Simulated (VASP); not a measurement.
Si7B:

```xyz
8
Lattice="-3.0796 3.0796 3.0796 3.0796 -3.0796 3.0796 3.0796 3.0796 -3.0796" Properties=species:S:1:pos:R:3 pbc="T T T"
Si    3.0796    0.0000    0.0000
Si    0.0000    0.0000    3.0796
Si    0.0000    3.0796    0.0000
Si    1.5398    1.5398   -1.5398
Si    1.5398   -1.5398    1.5398
Si   -1.5398    1.5398    1.5398
Si    1.5398    1.5398    1.5398
B     0.0000    0.0000    0.0000
```

The cell was generated, and may not be a known phase.

```yaml
Program: VASP 6.6.1
Task: relaxation of cell and atoms
Functional: PBE
Potentials_or_basis: VASP PAW PBE potentials, release 64 (Si, B)
Cutoff: 500 eV
k_mesh: 4 × 4 × 4
Occupations: gaussian, width 0.2 eV
Spin: no spin polarisation
```

At the start: pressure -6.6 GPa; volume 14.60 Å³/atom.

Q: Where does the relaxation end?

A: Over 3 steps the energy falls by 23.1 meV/atom and the volume is 13.56 Å³/atom (-7.2 %); space group Im-3m (No. 229, to 0.1 Å) before and after.

The path:
```tsv
step	energy change (eV)	largest force (eV/Å)	pressure (GPa)	volume (Å³)
1	0.0000	0.0000	-6.60	116.82
2	-0.1773	0.0000	1.53	106.94
3	-0.1845	0.0000	0.02	108.45
```

Final structure:
```yaml
crystal:
  lattice:
    - [-3.00414, 3.00414, 3.00414]
    - [3.00414, -3.00414, 3.00414]
    - [3.00414, 3.00414, -3.00414]
  atoms:
    - { symbol: Si, position: [0.00000, 0.50000, 0.50000] }
    - { symbol: Si, position: [0.50000, 0.50000, 0.00000] }
    - { symbol: Si, position: [0.50000, 0.00000, 0.50000] }
    - { symbol: Si, position: [0.00000, 0.00000, 0.50000] }
    - { symbol: Si, position: [0.00000, 0.50000, 0.00000] }
    - { symbol: Si, position: [0.50000, 0.00000, 0.00000] }
    - { symbol: Si, position: [0.50000, 0.50000, 0.50000] }
    - { symbol: B, position: [0.00000, 0.00000, 0.00000] }
```

Caveat: the k points lie up to 0.37 Å⁻¹ apart in the final cell, too coarse for converged energies and pressures of a metal; an odd number of electrons without spin polarisation forces a metal; a magnetic or distorted state may lie lower.

The PBE cell relaxation behind this (8 atoms in its input) took 50 s on one MPI rank of Intel Xeon 8481C. Launch command: `mpirun -np 1 vasp_std > vasp.out`. The host was shared with other jobs, which can slow a run.
